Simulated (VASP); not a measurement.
Here is a VASP 6.6.1 calculation.

Contents of INCAR:

```
PREC = Accurate
ENCUT = 600
EDIFF = 1E-7
ISMEAR = 0
SIGMA = 0.02
LREAL = False
LASPH = True
NELM = 120
ALGO = Normal
ISIF = 3
LWAVE = False
LCHARG = False
GGA = PE
IBRION = 2
NSW = 50
EDIFFG = -0.003
PSTRESS = 232.0
GGA_COMPAT = False
NELMIN = 4
```

Contents of KPOINTS:

```
Automatic mesh
0
Gamma
  10 10 10
```

File POSCAR:

```
MgO
1.0
    0.0000000000      2.0508198877      2.0508198877
    2.0508198877      0.0000000000      2.0508198877
    2.0508198877      2.0508198877      0.0000000000
Mg O
1 1
Direct
    0.0000000000      0.0000000000      0.0000000000
    0.5000000000      0.5000000000      0.5000000000
```

Potentials or basis: VASP PAW PBE potentials, release 64 (Mg, O).

Command:

```sh
$ cat potpaw_PBE.64/Mg/POTCAR potpaw_PBE.64/O/POTCAR > POTCAR
$ mpirun -np 1 vasp_std > vasp.out
```

(1) What does it give for the space group after relaxing (to 0.1 Å)?

(2) Predict the relaxed volume.

(3) Predict the relaxed cell.

## Answers

(1) Fm-3m (No. 225).

(2) 8.49 Å³/atom.

(3) a = 2.885 Å, b = 2.885 Å, c = 2.885 Å, α = 60.00°, β = 60.00°, γ = 60.00°.

Caveat: the cell is relaxed towards a set pressure, so the run minimises the enthalpy, not the energy.

Timing: the PBE cell relaxation behind this (2 atoms in its input) needed 11 s on one MPI rank of Intel Xeon 8481C. The host was shared with other jobs.
